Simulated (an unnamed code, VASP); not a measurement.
Mg4I3: VASP beside the unnamed code

The input INCAR:

```
PREC = Accurate ; ENCUT = 600
EDIFF = 1E-7 ; ISMEAR = 0
SIGMA = 0.1 ; LREAL = F
LASPH = T ; NELM = 80
ALGO = Normal ; ISIF = 3
LWAVE = F ; LCHARG = F
GGA = PE ; IBRION = 2
NSW = 90 ; EDIFFG = -0.04
```

The input KPOINTS:

```
regular mesh
0
Gamma
  4 4 4
```

The input POSCAR:

```
Mg4I3
1.0
    5.4902640100      0.0000000000      0.0000000000
    0.0000000000      5.4902640100      0.0000000000
    0.0000000000      0.0000000000      5.4902640100
Mg I
4 3
Direct
    0.5000000000      0.5000000000      0.5000000000
    0.5000000000      0.0000000000      0.0000000000
    0.0000000000      0.5000000000      0.0000000000
    0.0000000000      0.0000000000      0.5000000000
    0.5000000000      0.5000000000      0.0000000000
    0.0000000000      0.5000000000      0.5000000000
    0.5000000000      0.0000000000      0.5000000000
```

Input for the unnamed code:

```yaml
crystal:
  lattice:
    - [5.49026401, 0.0, 0.0]
    - [0.0, 5.49026401, 0.0]
    - [0.0, 0.0, 5.49026401]
  atoms:
    - { symbol: Mg, position: [0.5, 0.5, 0.5] }
    - { symbol: Mg, position: [0.5, 0.0, 0.0] }
    - { symbol: Mg, position: [0.0, 0.5, 0.0] }
    - { symbol: Mg, position: [0.0, 0.0, 0.5] }
    - { symbol: I, position: [0.5, 0.5, 0.0] }
    - { symbol: I, position: [0.0, 0.5, 0.5] }
    - { symbol: I, position: [0.5, 0.0, 0.5] }
basis:
  ecutwfc: 420
kpoints:
  mp_grid: { grid: [4, 4, 4] }
hamiltonian:
  xc: pbe
scf:
  occupations: { method: gaussian, width: 0.1 }
  lower_state_search: "off"
output:
  forces: true
  stress: true
  eigenvalues: true
relax:
  adjacent_minimum: "off"
  f_tol: 0.04
  max_steps: 70
  cell: { stress_tol: 0.4 }
```

Change from the starting cell: species swapped into the W3N4 type (Pm-3m, No. 221).

Alike in both runs: task relaxation of cell and atoms; functional PBE; k mesh 4 × 4 × 4; occupations gaussian, width 0.1 eV; no spin polarisation.

|  | VASP | unnamed code |
| --- | --- | --- |
| version | VASP 6.6.1 | unnamed code |
| potentials or method | VASP PAW PBE potentials, release 64 (Mg, I), cutoff 600 eV | scalar-relativistic, plane waves, PAW |
| valence electrons in the cell | 29 | 91 |

VASP gave:

| Property | Result |
| --- | --- |
| gap on the k mesh at the Fermi level, each at its own relaxed structure (eV) | none |
| relaxed volume (Å³/atom) | 36.81 |
| relaxed cell length with the largest relative difference (Å) | 6.363 |

Q: Estimate the unnamed code's values.

A: gap on the k mesh at the Fermi level, each at its own relaxed structure (eV): none; relaxed volume (Å³/atom): 36.42; relaxed cell length with the largest relative difference (Å): 6.341.

A gap of «none» marks a metal or a gap that the smearing closes. VASP's potentials hold 29 valence electrons a cell and the unnamed code's 91, so a difference there can come from the potentials and not from the codes.

Neither program's run includes spin-orbit coupling. Noted on VASP's run: the volume moved by over 15 %.

Cost of the runs:

- unnamed code: 62 s of wall time on 1 thread of an Arm Neoverse V1, started by `dft run input.yaml --threads 1 --pin off --max-ram 2048MiB --backend cpu --events-out ev --progress --plain --runs-dir out`.

Each run was timed once on a host shared with other jobs, which can slow it. The unnamed code's time covers its whole relaxation, of 8 steps. The unnamed code was a development build. These times show the scale of the cost.
